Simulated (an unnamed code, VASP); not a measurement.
# One calculation of AlAu2, two programs

Contents of INCAR:

```
SYSTEM = AlAu2
PREC     = Accurate       ! precision mode
ENCUT    = 520            ! plane-wave cutoff, eV
EDIFF    = 1E-6           ! SCF threshold, eV
ISMEAR   = -1             ! smearing method
SIGMA    = 0.05           ! smearing width, eV
LREAL    = .False.        ! projectors in reciprocal space
LASPH    = .True.         ! aspherical terms in the spheres
NELM     = 60             ! most SCF steps
ALGO     = Normal         ! electronic algorithm
ISIF     = 2              ! what is computed and relaxed
LWAVE    = .False.        ! write WAVECAR
LCHARG   = .True.         ! write CHGCAR
GGA      = PS             ! functional
LELF     = .True.         ! ELF
LVHAR    = .True.       
NBANDS   = 20             ! bands
```

The input KPOINTS:

```
regular mesh
0
Gamma
  11 11 11
  0 0 0
```

File POSCAR:

```
AlAu2
1.0
   -1.6602959190      1.6602959190      4.3695503555
    1.6602959190     -1.6602959190      4.3695503555
    1.6602959190      1.6602959190     -4.3695503555
Au Al
2 1
Direct
    0.3437272000      0.3437272000      0.0000000000
    0.6562728000      0.6562728000      0.0000000000
    0.0000000000      0.0000000000      0.0000000000
```

The input input.yaml:

```yaml
crystal:
  lattice:
    - [-1.660295919, 1.660295919, 4.3695503555]
    - [1.660295919, -1.660295919, 4.3695503555]
    - [1.660295919, 1.660295919, -4.3695503555]
  atoms:
    - { symbol: Au, position: [0.3437272, 0.3437272, 0.0] }
    - { symbol: Au, position: [0.6562728, 0.6562728, 0.0] }
    - { symbol: Al, position: [0.0, 0.0, 0.0] }
kpoints:
  mp_grid: { grid: [11, 11, 11] }
scf:
  occupations: { method: fermi_dirac, width: 0.05 }
hamiltonian:
  xc: pbesol
  pseudopotentials: { kind: all_electron, lapw: { basis_error: 0.001 } }
output:
  forces: true
  stress: true
  eigenvalues: true
```

Change from the starting cell: volume scaled by 0.98.

Alike in both runs: task single point; functional PBEsol; k mesh 11 × 11 × 11; occupations fermi-dirac, width 0.05 eV; no spin polarisation.

|  | VASP | unnamed code |
| --- | --- | --- |
| version | VASP 6.6.1 | unnamed code |
| potentials or method | VASP PAW PBE potentials, release 64 (Au, Al), cutoff 520 eV | all-electron LAPW, scalar-relativistic |

```csv
,VASP,unnamed code,unnamed code less VASP
gap on the k mesh at the Fermi level (eV),none,none,-
pressure (GPa),0.5,0.8,+0.29
"traceless stress, the component that is largest in VASP (GPa)",0.36,0.40,+0.039
rms of the force components (eV/Å),0.042,0.043,+0.0009
```

VASP's potentials were made for PBE, not for PBEsol. Atom by atom the forces differ by 0.001 eV/Å (rms over components). A gap of «none» marks a metal or a gap that the smearing closes. The unnamed code ran all-electron here, and VASP with PAW potentials.

Spin-orbit coupling is off throughout.

How long it took:

|  | VASP | unnamed code |
| --- | --- | --- |
| wall time | not given | 55 s |
| run on | 1 core | 2 threads |
| processor | Intel Xeon 6975P-C (Granite Rapids) | Arm Neoverse V2 |
| launch command | `mpirun -np 1 vasp_std > vasp.out` | `dft run input.yaml --threads 2 --pin off --max-ram 8192MiB --backend cpu --events-out ev --progress --plain --runs-dir out` |

Each run was timed once on a host shared with other jobs, which can slow it. A time includes anything else that the run computed. The unnamed code was a development build.
